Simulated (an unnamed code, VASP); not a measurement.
Na6S: VASP beside the unnamed code

```xyz
7
Lattice="-4.2371 4.2371 4.2371 4.2371 -4.2371 4.2371 4.2371 4.2371 -4.2371" Properties=species:S:1:pos:R:3 pbc="T T T"
Na    0.0000    0.0000    5.8149
Na    0.0000    0.0000    2.6594
Na    2.6594    0.0000    0.0000
Na    5.8149    0.0000    0.0000
Na    0.0000    5.8149    0.0000
Na    0.0000    2.6594    0.0000
S     0.0000    0.0000    0.0000
```

Change from the starting cell: species swapped into the MoF6 type (Im-3m, No. 229).

Alike in both runs: functional PBE; k mesh 6 × 6 × 6; occupations gaussian, width 0.1 eV; no spin polarisation.

The unnamed code relaxed the structure, and its values are those at the end. VASP's run is a single point on that final structure, the one shown.

|  | VASP | unnamed code |
| --- | --- | --- |
| version | VASP 6.6.1 | unnamed code |
| potentials or method | VASP PAW PBE potentials, release 64 (Na_pv, S) | scalar-relativistic, plane waves, PAW |
| plane-wave cutoff (eV) | 520 | 420 |
| valence electrons in the cell | 48 | 60 |

The unnamed code gave:

```
gap on the k mesh at the Fermi level (eV) : none
pressure (GPa)                            : 0.0
rms of the force components (eV/Å)        : 0.004
```

Problem. Estimate VASP's values.

Solution. gap on the k mesh at the Fermi level (eV): none; pressure (GPa): 0.0; rms of the force components (eV/Å): 0.001.

A gap of «none» marks a metal or a gap that the smearing closes. VASP's potentials hold 48 valence electrons a cell and the unnamed code's 60, so a difference there can come from the potentials and not from the codes.

Cost of the runs:

- unnamed code: 33 s of wall time on 1 thread of an Arm Neoverse V1, started by `dft run input.yaml --threads 1 --pin off --max-ram 2048MiB --backend cpu --events-out ev --progress --plain --runs-dir out`.

Each time is that of a single run on a host shared with other jobs, which can slow it. The unnamed code's time covers its whole relaxation, of 4 steps. The unnamed code was a development build.
